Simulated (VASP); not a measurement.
# Fe: single point with r2SCAN

The system is Fe.

```
Fe
1.0
    -1.43571    1.43571    1.43571
     1.43571   -1.43571    1.43571
     1.43571    1.43571   -1.43571
Fe
1
Direct
  0.00000 0.00000 0.00000
```

* Program: VASP 6.6.1
* Task: single point
* Functional: r2SCAN
* Potentials or basis: VASP PAW PBE potentials, release 64 (Fe)
* Cutoff: 660 eV
* k mesh: 12 × 12 × 12
* Occupations: fermi-dirac, width 0.05 eV
* Spin: collinear spin, ferromagnetic start
* Starting moments: [4.0] μB
* Dipole correction: no
* Further INCAR settings: ALGO = Normal; EDIFF = 1e-06; NBANDS = 14

```json
{"Pressure": "0.1 GPa", "Net moment": "2.70 μB per cell", "Site moments": "Fe +2.77 μB", "Valence electrons inside the program's atomic spheres": "Fe 7.19"}
```

Levels at points of the mesh, in eV from the Fermi level:
Spin up:
| k point | band 3 | band 4 | band 5 | band 6 | band 7 | band 8 |
| --- | --- | --- | --- | --- | --- | --- |
| (0.00, 0.00, 0.00) | -3.09 | -3.09 | -1.89 | -1.89 | 25.57 | 25.57 |
| (0.50, 0.00, 0.00) | -1.85 | -1.73 | -0.59 | 0.56 | 6.81 | 18.73 |
| (0.50, 0.50, 0.50) | -0.84 | -0.84 | -0.84 | 9.90 | 9.90 | 9.90 |
Spin down:
| k point | band 1 | band 2 | band 3 | band 4 | band 5 | band 6 |
| --- | --- | --- | --- | --- | --- | --- |
| (0.00, 0.00, 0.00) | -9.07 | 0.40 | 0.40 | 0.40 | 2.58 | 2.58 |
| (0.50, 0.00, 0.00) | -3.45 | -1.00 | 0.00 | 2.41 | 2.86 | 3.43 |
| (0.50, 0.50, 0.50) | -2.63 | -2.63 | 3.12 | 3.12 | 3.12 | 10.28 |

It took 88 s on 1 thread of Intel Xeon 8481C (shared host), peak memory 0.17 GiB.

Caveat: the PAW data sets were made with another functional, which shifts forces and pressure a little.
